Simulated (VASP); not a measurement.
A run of VASP 6.6.1 is set up as follows.

File INCAR:

```
SYSTEM = Hf16HO32
PREC = Accurate
ENCUT = 520
EDIFF = 1E-6
ISMEAR = -1
SIGMA = 0.05
LREAL = Auto
LASPH = .TRUE.
NELM = 120
ALGO = Normal
ISIF = 2
LWAVE = .FALSE.
LCHARG = .TRUE.
GGA = PS
LELF = .TRUE.
LVHAR = .TRUE.
NBANDS = 206
NELECT = 352.0
ISYM = 0
GGA_COMPAT = .FALSE.
```

KPOINTS

```
Automatic mesh
0
Gamma
  1 1 1
  0.25 0.25 0.25
```

File POSCAR:

```
Hf16HO32
1.0
   10.1920330000      0.0000000000     -0.0281220000
    0.0000000000     10.3530530000      0.0000000000
   -0.8653250000      0.0000000000      5.1991380000
Hf O H
16 32 1
Direct
    0.1399030000      0.0215260000      0.2079950000
    0.1380410000      0.5200400000      0.2089670000
    0.6406580000      0.0177240000      0.2013110000
    0.6416700000      0.5333840000      0.2283280000
    0.3618080000      0.2698660000      0.2898230000
    0.3594290000      0.7726760000      0.2928460000
    0.8637590000      0.2673600000      0.3001480000
    0.8654300000      0.7728010000      0.2961880000
    0.3644630000      0.4786720000      0.7902120000
    0.3610450000      0.9778970000      0.7921750000
    0.8645840000      0.4806020000      0.7927850000
    0.8648650000      0.9778460000      0.7923440000
    0.1411530000      0.2283350000      0.7093000000
    0.1411150000      0.7277140000      0.7097180000
    0.6378550000      0.2199140000      0.6900400000
    0.6379550000      0.7314530000      0.7162170000
    0.0376800000      0.1693070000      0.3417170000
    0.0368260000      0.6668530000      0.3410370000
    0.5349870000      0.1622880000      0.3371630000
    0.5309430000      0.6644330000      0.3581450000
    0.4804030000      0.4038540000      0.1406850000
    0.4674380000      0.9133670000      0.1533020000
    0.9559170000      0.4180620000      0.1546450000
    0.9660550000      0.9192920000      0.1605440000
    0.4690850000      0.3357340000      0.6448990000
    0.4651880000      0.8349920000      0.6546850000
    0.9659720000      0.3302220000      0.6633450000
    0.9671720000      0.8301310000      0.6611730000
    0.0379990000      0.0808070000      0.8395590000
    0.0358890000      0.5785320000      0.8366980000
    0.5351950000      0.0816870000      0.8398250000
    0.5347110000      0.5887350000      0.8602840000
    0.2245220000      0.3784670000      0.4778510000
    0.2231030000      0.8784330000      0.4811710000
    0.7268740000      0.3814180000      0.4908480000
    0.7248950000      0.8786290000      0.4811380000
    0.2777090000      0.1285460000      0.0191230000
    0.2760200000      0.6266600000      0.0235590000
    0.7789110000      0.1290140000      0.0119470000
    0.7773660000      0.6263270000      0.0294110000
    0.2785330000      0.1212720000      0.5187280000
    0.2771970000      0.6199370000      0.5213910000
    0.7784550000      0.1186110000      0.5123230000
    0.7775680000      0.6254490000      0.5308100000
    0.2291390000      0.3718350000      0.9818710000
    0.2240440000      0.8702270000      0.9816970000
    0.7013110000      0.3620020000      0.9953690000
    0.7266350000      0.8701520000      0.9821280000
    0.6024490000      0.3530190000      0.0362950000
```

Potentials or basis: VASP PAW PBE potentials, release 64 (Hf_pv, O, H).

Launch:

```console
$ cat potpaw_PBE.64/Hf_pv/POTCAR potpaw_PBE.64/O/POTCAR potpaw_PBE.64/H/POTCAR > POTCAR
$ mpirun -np 1 vasp_std > vasp.out
```

Problem. Estimate the largest force.

Solution. 0.126 eV/Å.

Forces in eV/Å, atoms in the order of the input:
```
Hf  -0.042  0.006 -0.047
Hf  -0.027  0.033 -0.044
Hf  -0.044 -0.012 -0.050
Hf  -0.020  0.010 -0.050
Hf   0.047 -0.002  0.074
Hf   0.045  0.010  0.073
Hf   0.072  0.014  0.096
Hf   0.043  0.022  0.081
Hf   0.022  0.010  0.031
Hf   0.041 -0.016  0.041
Hf   0.078  0.017  0.019
Hf   0.042 -0.014  0.046
Hf  -0.046 -0.027 -0.076
Hf  -0.045 -0.029 -0.076
Hf  -0.052 -0.025 -0.078
Hf  -0.045 -0.011 -0.069
O    0.001 -0.002  0.050
O    0.003 -0.003  0.042
O    0.010  0.009  0.058
O    0.021  0.014  0.031
O   -0.039  0.008 -0.028
O   -0.017  0.010 -0.039
O   -0.009 -0.021 -0.052
O   -0.005 -0.004 -0.053
O   -0.025 -0.012 -0.041
O   -0.014  0.001 -0.041
O   -0.006 -0.003 -0.053
O   -0.010  0.006 -0.046
O    0.006  0.004  0.050
O   -0.001  0.003  0.054
O    0.028  0.010  0.040
O    0.020 -0.008  0.028
O    0.044 -0.002 -0.001
O    0.045 -0.001  0.004
O    0.039 -0.001  0.021
O    0.048  0.009  0.000
O   -0.038 -0.001  0.016
O   -0.038 -0.005  0.006
O   -0.045 -0.017  0.006
O   -0.045  0.002  0.015
O   -0.042  0.004 -0.003
O   -0.047 -0.004  0.008
O   -0.047  0.011 -0.004
O   -0.057 -0.019 -0.028
O    0.049  0.002 -0.003
O    0.049  0.008 -0.006
O    0.119 -0.014 -0.037
O    0.031  0.016 -0.008
H   -0.101  0.015  0.041
```

Caveat: the k points lie up to 0.60 Å⁻¹ apart; the cell carries a net charge on a neutralising background, which shifts energy and pressure; the PAW data sets were made with another functional, which shifts forces and pressure a little.

The PBEsol single point behind this (49 atoms in its input) took 11 min (wall time) on one MPI rank of virtual AMD Turin. The host was shared, so the time is rough.
